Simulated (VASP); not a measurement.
A run of VASP 6.6.1 is set up as follows.

The input INCAR:

```
  PREC = Accurate
  ENCUT = 520
  EDIFF = 1E-6
  ISMEAR = -1
  SIGMA = 0.01
  LREAL = Auto
  LASPH = True
  NELM = 120
  ALGO = Normal
  ISIF = 2
  LWAVE = False
  LCHARG = False
  GGA = PE
  NBANDS = 88
  NELECT = 130.0
  GGA_COMPAT = False
```

File KPOINTS:

```
regular mesh
0
Gamma
  1 1 1
```

POSCAR

```
AlSi16C16
1.0
    6.1879230296      0.0000000560      0.0000000000
   -3.0939615633      5.3588985123      0.0000000000
    0.0000000000      0.0000000000     10.1287833600
Si C Al
16 16 1
Direct
    0.3368113751      0.1622663906      0.9552910542
    0.1661272739      0.3329738505      0.4335583144
   -0.0100962307     -0.0194977168      0.6775242135
   -0.0038989391     -0.0070422112      0.1895323661
    0.3368388900      0.6743911281      0.9552963250
    0.1678348313      0.8338346131      0.4351460529
   -0.0101018039      0.5092269546      0.6775130732
   -0.0038928758      0.5029783295      0.1895251940
    0.8247591748      0.1622926223      0.9552501030
    0.6652581508      0.3312712175      0.4351454752
    0.4994795277     -0.0003365973      0.6865271788
    0.4994702543     -0.0003466460      0.1993965116
    0.8328262514      0.6663262958      0.9526598338
    0.6652699543      0.8338304437      0.4351492651
    0.5186269368      0.5092129101      0.6775125877
    0.5061524635      0.5029918696      0.1895211006
    0.3308743467      0.1682234909      0.7508960180
    0.1661085091      0.3329670994      0.2463067612
   -0.0010585249     -0.0013921343      0.4961251105
   -0.0009211075     -0.0010828115      0.0012035063
    0.3308916358      0.6624872022      0.7508929731
    0.1682102860      0.8340216092      0.2508095043
   -0.0010622584      0.5001545162      0.4961157474
   -0.0009054823      0.5000005765      0.0011954617
    0.8366621050      0.1682445733      0.7508990440
    0.6650724457      0.3308890625      0.2508131219
    0.4994651667     -0.0003487491      0.4998474410
    0.4995000053     -0.0003234988      0.0094419115
    0.8327999251      0.6663141481      0.7471216683
    0.6650749495      0.8340186652      0.2508172938
    0.5004904700      0.5001614890      0.4961247484
    0.5002216685      0.5000173022      0.0011944746
    0.1661819582      0.3330150150      0.8211388541
```

Potentials or basis: VASP PAW PBE potentials, release 64 (Si, C, Al).

Command:

```sh
$ cat potpaw_PBE.64/Si/POTCAR potpaw_PBE.64/C/POTCAR potpaw_PBE.64/Al/POTCAR > POTCAR
$ mpirun -np 1 vasp_gam > vasp.out
```

Q: What does it give for the largest force?

A: 0.023 eV/Å.

Forces in eV/Å, atoms in the order of the input:
```
Si  -0.002  0.003 -0.003
Si  -0.002 -0.001 -0.001
Si  -0.001  0.007 -0.004
Si   0.001  0.011  0.012
Si   0.001 -0.004 -0.004
Si  -0.006 -0.004  0.012
Si   0.007 -0.005 -0.003
Si   0.009 -0.005  0.013
Si   0.000  0.001 -0.001
Si   0.001  0.005  0.010
Si   0.001 -0.001  0.010
Si  -0.001 -0.001 -0.004
Si  -0.003 -0.002  0.001
Si   0.004 -0.003  0.011
Si  -0.009 -0.003  0.000
Si  -0.012 -0.008  0.012
C    0.019 -0.013 -0.003
C    0.006  0.005 -0.005
C    0.003  0.004  0.013
C    0.003  0.004 -0.011
C   -0.002  0.021 -0.003
C   -0.008 -0.006 -0.011
C    0.004  0.000  0.014
C    0.005  0.002 -0.010
C   -0.018 -0.010 -0.002
C   -0.001  0.009 -0.013
C    0.001  0.001 -0.008
C   -0.002  0.000 -0.018
C    0.004  0.002 -0.005
C    0.008 -0.005 -0.013
C   -0.003 -0.002  0.020
C   -0.002 -0.002 -0.008
Al  -0.002  0.000  0.001
```

Caveat: the k points lie up to 1.17 Å⁻¹ apart, too coarse for converged energies, forces and pressures; the cell carries a net charge on a neutralising background, which shifts energy and pressure.

The PBE single point behind this (33 atoms in its input) took 2.2 min of wall time on one MPI rank of Intel Xeon 8259CL. The host was shared with other jobs.
